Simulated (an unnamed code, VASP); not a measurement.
Two plane-wave programs on CuAu

```
Cu Au
1.0
     3.10606    0.00000    0.00000
     0.00000    3.10606    0.00000
     0.00000    0.00000    3.10606
Cu Au
1 1
Direct
  0.50000 0.50000 0.50000
  0.00000 0.00000 0.00000
```

Alike in both runs: functional PBE; k mesh 18 × 18 × 18; occupations gaussian, width 0.1 eV; no spin polarisation.

The unnamed code relaxed the structure, and its values are those at the end. VASP's run is a single point on that final structure, the one shown.

|  | VASP | unnamed code |
| --- | --- | --- |
| version | VASP 6.6.1 | unnamed code |
| potentials or method | VASP PAW PBE potentials, release 64 (Cu, Au) | scalar-relativistic, plane waves, PAW |
| plane-wave cutoff (eV) | 520 | 420 |
| valence electrons in the cell | 22 | 38 |

```tsv
	VASP	unnamed code	unnamed code less VASP
gap on the k mesh at the Fermi level (eV)	none	none	-
pressure (GPa)	0.0	0.0	-0.02
```

A gap of «none» marks a metal or a gap that the smearing closes. VASP's potentials hold 22 valence electrons a cell and the unnamed code's 38, so a difference there can come from the potentials and not from the codes.

Spin-orbit coupling is off throughout.

How long it took:

- unnamed code: 35 s of wall time on 1 thread of an Arm Neoverse V2, started by `dft run input.yaml --threads 1 --pin off --max-ram 2560MiB --backend cpu --events-out ev --progress --plain --runs-dir out`.

Each run was timed once on a host shared with other jobs, which can slow it. The unnamed code's time covers its whole relaxation, of 4 steps. The unnamed code was a development build.
